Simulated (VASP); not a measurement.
Runs of VASP 6.6.1 on MgSe. The typed cell holds 2 atoms: a = 3.866 Å, b = 3.866 Å, c = 3.866 Å, α = 60.00°, β = 60.00°, γ = 60.00°. 

| level | spin | k mesh | smearing | gap on the mesh (eV) | pressure (GPa) | largest force (eV/Å) |
| --- | --- | --- | --- | --- | --- | --- |
| PBE | off | 4 × 4 × 4 | gaussian 0.1 eV | 1.78 | 3.1 | (b) |
| PBE | collinear, ferromagnetic start | 2 × 2 × 2 | gaussian 0.1 eV | 1.56 | 15.7 | (c) |
| PBE | off | 4 × 4 × 4 | methfessel-paxton 0.16 eV | 1.77 | 2.8 | 0.57 |
| PBEsol | off | 4 × 4 × 4 | gaussian 0.1 eV | 1.73 | 0.8 | (a) |

Alike in all rows: task single point; potentials or basis VASP PAW PBE potentials, release 64 (Mg, Se); cell as given; cutoff (eV) 600.

Q: Estimate the missing entries.

A: (a) 0.56; (b) 0.70; (c) 2.75.

Caveats: all runs use coarse meshes; forces of over 1 eV/Å act on the atoms, so gaps and moduli don't describe the material at rest (some runs); the PAW data sets were made with another functional, which shifts forces and pressure a little (some runs).

A k mesh can miss the band edges, and the runs leave out spin-orbit coupling on Se.

Wall-clock times with 2 atoms in the input: PBEsol single point, 10 s; PBE single point (3 runs), 8.1 to 24 s each. They ran on one MPI rank of Intel Xeon 8259CL or Intel Xeon Platinum 8375C (Ice Lake). Launch command: `mpirun -np 1 vasp_std > vasp.out`. This isn't a like-for-like benchmark. The hosts were shared, so the times are rough.
